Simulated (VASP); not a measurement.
# Li2S in VASP: further runs

Runs on Li2S. Level: PBE. Tasks: single point.

Program: VASP 6.6.1. These are calculated values, not measurements. Logs are shortened: lines on timing, memory, paths and dates and some standing lists are left out, and cuts for length are marked.

## 1. The cell of the first run

It takes space group Fm-3m (No. 225, cubic). The conventional cell has a = 5.670 Å, b = 5.670 Å, c = 5.670 Å, α = 90.00°, β = 90.00°, γ = 90.00°. Li (site symmetry -43m) has 4 S at 2.46 Å and 6 Li at 2.84 Å within 3.2 Å. Within 3.2 Å of S (site symmetry m-3m) lie 8 Li at 2.46 Å.

## 2. Single point, PBE

INCAR reads:

```
PREC = Accurate ; ENCUT = 750
EDIFF = 1E-6 ; ISMEAR = 1
SIGMA = 0.21 ; LREAL = False
LASPH = True ; NELM = 120
ALGO = Normal ; ISIF = 2
LWAVE = False ; LCHARG = False
GGA = PE ; ISYM = 0
NBANDS = 13 ; GGA_COMPAT = False
```

KPOINTS reads:

```
Automatic mesh
0
Gamma
  2 2 2
  0.5 0.5 0
```

POSCAR reads:

```
Li2S
1.0
    0.0000000000      2.8351678429      2.8351678429
    2.8351678429      0.0000000000      2.8351678429
    2.8351678429      2.8351678429      0.0000000000
Li S
2 1
Direct
    0.7500000000      0.7500000000      0.7500000000
    0.2500000000      0.2500000000      0.2500000000
    0.0000000000      0.0000000000      0.0000000000
```

Potentials or basis: VASP PAW PBE potentials, release 64 (Li_sv, S).

Launch:

```sh
$ cat potpaw_PBE.64/Li_sv/POTCAR potpaw_PBE.64/S/POTCAR > POTCAR
$ mpirun -np 1 vasp_std > vasp.out
```

OUTCAR:

```text
PREC = Accurate
   ENCUT = 750
   EDIFF = 1E-6
   ISMEAR = 1
   LREAL = False
   LASPH = True
   NELM = 120
   ISIF = 2
   GGA = PE
   ISYM = 0

 ion  position               nearest neighbor table
   1  0.750  0.750  0.750-   3 2.46   3 2.46   3 2.46   3 2.46
   2  0.250  0.250  0.250-   3 2.46   3 2.46   3 2.46   3 2.46
   3  0.000  0.000  0.000-   1 2.46   1 2.46   2 2.46   2 2.46   1 2.46   1 2.46   2 2.46   2 2.46

IMPORTANT INFORMATION: All symmetrisations will be switched off!
NOSYMM: (Re-)initialisation of all symmetry stuff for point group C_1.

----------------------------------------------------------------------------------------

                                     Primitive cell

  volume of cell :      45.5792

  direct lattice vectors                    reciprocal lattice vectors
     0.000000000  2.835167843  2.835167843    -0.176356402  0.176356402  0.176356402
     2.835167843  0.000000000  2.835167843     0.176356402 -0.176356402  0.176356402
     2.835167843  2.835167843  0.000000000     0.176356402  0.176356402 -0.176356402

  length of vectors
     4.009532815  4.009532815  4.009532815     0.305458249  0.305458249  0.305458249

  position of ions in fractional coordinates (direct lattice)
     0.750000000  0.750000000  0.750000000
     0.250000000  0.250000000  0.250000000
     0.000000000  0.000000000  0.000000000

  ion indices of the primitive-cell ions
   primitive index   ion index
                 1           1
                 2           2
                 3           3

----------------------------------------------------------------------------------------

 KPOINTS: Automatic mesh

Automatic generation of k-mesh.
 Grid dimensions read from file:
 generate k-points for:    2    2    2

 Generating k-lattice:

  Cartesian coordinates                     Fractional coordinates (reciprocal lattice)
    -0.088178201  0.088178201  0.088178201     0.500000000  0.000000000  0.000000000
     0.088178201 -0.088178201  0.088178201     0.000000000  0.500000000  0.000000000
     0.088178201  0.088178201 -0.088178201     0.000000000  0.000000000  0.500000000

  Length of vectors
     0.152729124  0.152729124  0.152729124

  Shift w.r.t. Gamma in fractional coordinates (k-lattice)
     0.500000000  0.500000000  0.000000000

 Subroutine IBZKPT returns following result:
 ===========================================

 Found     12 irreducible k-points:

 Following reciprocal coordinates:
            Coordinates               Weight
  0.250000  0.250000  0.000000      2.000000
  0.000000  0.250000  0.250000      2.000000
  0.250000  0.000000  0.250000      2.000000
 -0.250000  0.250000  0.000000      2.000000
  0.000000 -0.250000  0.250000      2.000000
  0.250000  0.000000 -0.250000      2.000000
  0.250000  0.250000  0.500000      2.000000
 -0.250000  0.500000 -0.250000      2.000000
  0.500000 -0.250000 -0.250000      2.000000
 -0.250000  0.250000  0.500000      2.000000
  0.500000 -0.250000  0.250000      2.000000
  0.250000  0.500000 -0.250000      2.000000
   k-points           NKPTS =     12   k-points in BZ     NKDIM =     12   number of bands    NBANDS=     13
   number of dos      NEDOS =    301   number of ions     NIONS =      3
   total plane-waves  NPLWV =  46656
   dimension x,y,z NGX =    36 NGY =   36 NGZ =   36
   dimension x,y,z NGXF=    72 NGYF=   72 NGZF=   72
   ions per type =               2   1
   NGX,Y,Z   is equivalent  to a cutoff of  14.93, 14.93, 14.93 a.u.
   NGXF,Y,Z  is equivalent  to a cutoff of  29.85, 29.85, 29.85 a.u.
 SYSTEM =  unknown system
   PREC   = accura    normal or accurate (medium, high low for compatibility)
   ISTART =      0    job   : 0-new  1-cont  2-samecut
   ICHARG =      2    charge: 1-file 2-atom 10-const
   ISPIN  =      1    spin polarized calculation?
   LNONCOLLINEAR =      F non collinear calculations
   LSORBIT =      F    spin-orbit coupling
   LASPH  =      T    aspherical Exc in radial PAW
   ENCUT  =  750.0 eV  55.12 Ry    7.42 a.u.   8.95  8.95  8.95*2*pi/ulx,y,z
   NELM   =    120;   NELMIN=  2; NELMDL= -5     # of ELM steps
   EDIFF  = 0.1E-05   stopping-criterion for ELM
   LREAL  =      F    real-space projection
   EDIFFG = 0.1E-04   stopping-criterion for IOM
   NSW    =      0    number of steps for IOM
   IBRION =     -1    ionic relax: 0-MD 1-quasi-New 2-CG
   NFREE  =      0    steps in history (QN), initial steepest desc. (CG)
   ISIF   =      2    stress and relaxation
   ISYM   =      0    0-nonsym 1-usesym 2-fastsym
   POTIM  = 0.5000    time-step for ionic-motion
   TEBEG  =    0.0;   TEEND  =   0.0 temperature during run
   PSTRESS=    0.0 pullay stress
   NELECT =      12.0000    total number of electrons
   NUPDOWN=      -1.0000    fix difference up-down
   EMIN   =  10.00;   EMAX   =-10.00  energy-range for DOS
   EFERMI =   0.00;   METHOD = LEGACY
   ISMEAR =     1;   SIGMA  =   0.21  broadening in eV -4-tet -1-fermi 0-gaus
   EFERMI_NEDOS =   21; number of points for ismear=-14 and -15
   IALGO  =     38    algorithm
   IMIX   =      4    mixing-type and parameters
     AMIX     =   0.40;   BMIX     =  1.00
     AMIX_MAG =   1.60;   BMIX_MAG =  1.00
  volume/ion in A,a.u.               =      15.19       102.53
  Fermi-wavevector in a.u.,A,eV,Ry     =   1.049252  1.982799 14.979059  1.100930
  Thomas-Fermi vector in A             =   2.184207
   LORBIT       =      0    0 simple, 1 ext, 2 COOP (PROOUT), +10 PAW based schemes
   GGA     = PE    functional components
   LHFCALC =     F    Hartree Fock is set to
   AEXX    =    0.0000 exact exchange contribution
   IVDW    =     0    specifies the selected vdW correction
   LEPSILON=     F    determine dielectric tensor
   LRPA    =     F    only Hartree local field effects (RPA)
 non-spin polarized calculation
 Methfessel and Paxton  Order N= 1 SIGMA  =   0.21
  energy-cutoff  :      750.00
  volume of cell :       45.58
 maximum number of plane-waves:      2148
   NGX = 17   NGY = 17   NGZ = 17

 number of electron      11.9999997 magnetization

 Free energy of the ion-electron system (eV)
  ---------------------------------------------------
  ext. energy  EPLUGINS =         0.00000000
  ---------------------------------------------------
  free energy    TOTEN  =       -12.16139927 eV

  energy without entropy =      -12.16927319  energy(sigma->0) =      -12.16402391

 E-fermi :   1.1089     XC(G=0):  -8.5872

 val. band max:        0.9372405349   @ k =  -0.2500   0.5000  -0.2500
 cond. band min:       6.3544875119   @ k =   0.2500   0.2500   0.0000
 fundamental gap:      5.4172469770
 Fermi energy:         1.1089383689

 k-point     1 :       0.2500    0.2500    0.0000
  band No.  band energies     occupation
      1     -42.5553      2.00000
      2     -42.5252      2.00000
      3      -9.3141      2.00000
      4       0.1525      2.00000
      5       0.6666      2.01116
      6       0.6666      2.01116
      7       6.3545      0.00000
      8       8.1974      0.00000
      9       9.5306      0.00000
     10       9.5306      0.00000
     11      10.5610      0.00000
     12      13.7276      0.00000
     13      16.1609      0.00000

 k-point     2 :       0.0000    0.2500    0.2500
  band No.  band energies     occupation
      1     -42.5553      2.00000
      2     -42.5252      2.00000
      3      -9.3141      2.00000
      4       0.1525      2.00000
      5       0.6666      2.01116
      6       0.6666      2.01116
      7       6.3545      0.00000
      8       8.1974      0.00000
      9       9.5306      0.00000
     10       9.5306      0.00000
     11      10.5610      0.00000
     12      13.7276      0.00000
     13      16.1609      0.00000

 k-point     3 :       0.2500    0.0000    0.2500
  band No.  band energies     occupation
      1     -42.5553      2.00000
      2     -42.5252      2.00000
      3      -9.3141      2.00000
      4       0.1525      2.00000
      5       0.6666      2.01116
      6       0.6666      2.01116
      7       6.3545      0.00000
      8       8.1974      0.00000
      9       9.5306      0.00000
     10       9.5306      0.00000
     11      10.5609      0.00000
     12      13.7276      0.00000
     13      16.1609      0.00000

 k-point     4 :      -0.2500    0.2500    0.0000
  band No.  band energies     occupation
      1     -42.5475      2.00000
      2     -42.5324      2.00000
      3      -9.1549      2.00000
      4      -0.7930      2.00000
      5       0.1026      2.00000
      6       0.9372      1.98884
      7       7.6524      0.00000
      8       8.3856      0.00000
      9       9.8866      0.00000
     10       9.9100      0.00000
     11      10.0863      0.00000
     12      13.8631      0.00000
     13      15.5752      0.00000

 k-point     5 :       0.0000   -0.2500    0.2500
  band No.  band energies     occupation
      1     -42.5475      2.00000
      2     -42.5324      2.00000
      3      -9.1549      2.00000
      4      -0.7930      2.00000
      5       0.1026      2.00000
      6       0.9372      1.98883
      7       7.6524      0.00000
      8       8.3856      0.00000
      9       9.8866      0.00000
     10       9.9100      0.00000
     11      10.0863      0.00000
     12      13.8631      0.00000
     13      15.5752      0.00000

 k-point     6 :       0.2500    0.0000   -0.2500
  band No.  band energies     occupation
      1     -42.5475      2.00000
      2     -42.5324      2.00000
      3      -9.1549      2.00000
      4      -0.7930      2.00000
      5       0.1026      2.00000
      6       0.9372      1.98884
      7       7.6524      0.00000
      8       8.3856      0.00000
      9       9.8866      0.00000
     10       9.9100      0.00000
     11      10.0863      0.00000
     12      13.8631      0.00000
     13      15.5752      0.00000

 k-point     7 :       0.2500    0.2500    0.5000
  band No.  band energies     occupation
      1     -42.5475      2.00000
      2     -42.5324      2.00000
      3      -9.1549      2.00000
      4      -0.7930      2.00000
      5       0.1026      2.00000
      6       0.9372      1.98884
      7       7.6524      0.00000
      8       8.3856      0.00000
      9       9.8866      0.00000
     10       9.9100      0.00000
     11      10.0863      0.00000
     12      13.8631      0.00000
     13      15.5752      0.00000

 k-point     8 :      -0.2500    0.5000   -0.2500
  band No.  band energies     occupation
      1     -42.5475      2.00000
      2     -42.5324      2.00000
      3      -9.1549      2.00000
      4      -0.7930      2.00000
      5       0.1026      2.00000
      6       0.9372      1.98883
      7       7.6524      0.00000
      8       8.3856      0.00000
      9       9.8866      0.00000
     10       9.9100      0.00000
     11      10.0863      0.00000
     12      13.8631      0.00000
     13      15.5752      0.00000

 k-point     9 :       0.5000   -0.2500   -0.2500
  band No.  band energies     occupation
      1     -42.5475      2.00000
      2     -42.5324      2.00000
      3      -9.1549      2.00000
      4      -0.7930      2.00000
      5       0.1026      2.00000
      6       0.9372      1.98884
      7       7.6524      0.00000
      8       8.3856      0.00000
      9       9.8866      0.00000
     10       9.9100      0.00000
     11      10.0863      0.00000
     12      13.8631      0.00000
     13      15.5752      0.00000

 k-point    10 :      -0.2500    0.2500    0.5000
  band No.  band energies     occupation
      1     -42.5397      2.00000
      2     -42.5396      2.00000
      3      -9.0035      2.00000
      4      -0.3534      2.00000
      5      -0.3534      2.00000
      6      -0.2912      2.00000
      7       7.0061      0.00000
      8       8.8681      0.00000
      9      10.4707      0.00000
     10      10.4708      0.00000
     11      13.5473      0.00000
     12      13.5473      0.00000
     13      14.2296      0.00000

 k-point    11 :       0.5000   -0.2500    0.2500
  band No.  band energies     occupation
      1     -42.5397      2.00000
      2     -42.5396      2.00000
      3      -9.0035      2.00000
      4      -0.3534      2.00000
      5      -0.3534      2.00000
      6      -0.2912      2.00000
      7       7.0061      0.00000
      8       8.8681      0.00000
      9      10.4707      0.00000
     10      10.4708      0.00000
     11      13.5473      0.00000
     12      13.5473      0.00000
     13      14.2296      0.00000

 k-point    12 :       0.2500    0.5000   -0.2500
  band No.  band energies     occupation
      1     -42.5397      2.00000
      2     -42.5396      2.00000
      3      -9.0035      2.00000
      4      -0.3534      2.00000
      5      -0.3534      2.00000
      6      -0.2912      2.00000
      7       7.0061      0.00000
      8       8.8681      0.00000
      9      10.4707      0.00000
     10      10.4707      0.00000
     11      13.5473      0.00000
     12      13.5473      0.00000
     13      14.2296      0.00000

------------------------ aborting loop because EDIFF is reached ----------------------------------------

  FORCE on cell =-STRESS in cart. coord.  units (eV):
  Direction    XX          YY          ZZ          XY          YZ          ZX
  --------------------------------------------------------------------------------------
  -------------------------------------------------------------------------------------
  Total       -0.0629390     -0.0629420     -0.0629059     -0.0000153     -0.0000130     -0.0000374
  in kB       -2.2124027     -2.2125065     -2.2112373     -0.0005362     -0.0004572     -0.0013158
  external PRESSURE =      -2.2120489 kB  Pullay stress =       0.0000000 kB

 VOLUME and BASIS-vectors are now :
 -----------------------------------------------------------------------------
  energy-cutoff  :      750.00
  volume of cell :       45.58
      direct lattice vectors                 reciprocal lattice vectors
     0.000000000  2.835167843  2.835167843    -0.176356402  0.176356402  0.176356402
     2.835167843  0.000000000  2.835167843     0.176356402 -0.176356402  0.176356402
     2.835167843  2.835167843  0.000000000     0.176356402  0.176356402 -0.176356402

 POSITION                                       TOTAL-FORCE (eV/Angst)
 -----------------------------------------------------------------------------------
      4.25275      4.25275      4.25275        -0.000003      0.000008     -0.000001
      1.41758      1.41758      1.41758         0.000002     -0.000007      0.000003
      0.00000      0.00000      0.00000         0.000001     -0.000001     -0.000003
 -----------------------------------------------------------------------------------
    total drift:                               -0.000001      0.000000     -0.000000

  FREE ENERGIE OF THE ION-ELECTRON SYSTEM (eV)
  ---------------------------------------------------
  free  energy   TOTEN  =       -12.1613992690 eV

  energy  without entropy=      -12.1692731885  energy(sigma->0) =      -12.16402391
```

It used 5.5 s of CPU time on 1 thread of Intel(R) Xeon(R) 6975P-C (Granite Rapids), on a shared host.

Results:

* Free energy: -12.1614 eV
* Pressure: -0.2 GPa
* Band gap on the k mesh: 5.42 eV (least direct gap 5.69 eV)

Caveat: the k points lie up to 0.96 Å⁻¹ apart; a shifted mesh leaves out Γ, where band edges can lie. A k mesh can miss the band edges.

## 3. Single point, PBE

INCAR reads:

```
SYSTEM = Li2S
PREC = Accurate
ENCUT = 750
EDIFF = 1E-6
ISMEAR = 0
SIGMA = 0.1
LREAL = .False.
LASPH = .True.
NELM = 120
ALGO = Normal
ISIF = 2
LWAVE = .False.
LCHARG = .False.
GGA = PE
NBANDS = 13
GGA_COMPAT = .False.
```

KPOINTS reads:

```
regular mesh
0
Gamma
  2 2 2
  0 0 0
```

Changes to POSCAR since step 2:

```diff
@@ -8,3 +8,3 @@
 Direct
-    0.7500000000      0.7500000000      0.7500000000
+    0.7588178201      0.7588178201      0.7411821799
     0.2500000000      0.2500000000      0.2500000000
```

Potentials or basis: VASP PAW PBE potentials, release 64 (Li_sv, S).

Launch:

```sh
$ cat potpaw_PBE.64/Li_sv/POTCAR potpaw_PBE.64/S/POTCAR > POTCAR
$ mpirun -np 1 vasp_std > vasp.out
```

Wall time 7.5 s (1 thread of Intel Xeon 6975P-C (Granite Rapids), shared host); peak memory 0.19 GiB.

It converged, with:

```yaml
Free_energy: -11.4141 eV
Pressure: 3.5 GPa
Largest_force: 0.127 eV/Å
Band_gap_on_the_k_mesh: 3.22 eV (least direct gap 4.23 eV)
```

Forces in eV/Å, atoms in the order of the input:
```
Li   0.000  0.000 -0.127
Li   0.000  0.000  0.057
S    0.000  0.000  0.070
```

Stress tensor (GPa, compression positive):
```
3.54 0.17 0.00
0.17 3.54 0.00
0.00 0.00 3.56
```

Levels at points of the mesh, in eV from the valence-band top:
| k point | band 4 | band 5 | band 6 | band 7 | band 8 | band 9 |
| --- | --- | --- | --- | --- | --- | --- |
| (0.00, 0.00, 0.00) | -0.08 | -0.04 | 0.00 | 4.23 | 6.03 | 6.04 |
| (0.50, 0.00, 0.00) | -3.03 | -0.62 | -0.55 | 6.02 | 6.31 | 6.41 |
| (0.00, 0.00, 0.50) | -3.04 | -0.60 | -0.53 | 5.99 | 6.37 | 6.48 |
| (0.50, 0.50, 0.00) | -2.29 | -1.56 | -1.50 | 3.22 | 6.93 | 11.02 |
| (0.00, 0.50, 0.50) | -2.29 | -1.53 | -1.53 | 3.22 | 6.93 | 11.08 |

Caveat: the k points lie up to 0.96 Å⁻¹ apart. A k mesh can miss the band edges.
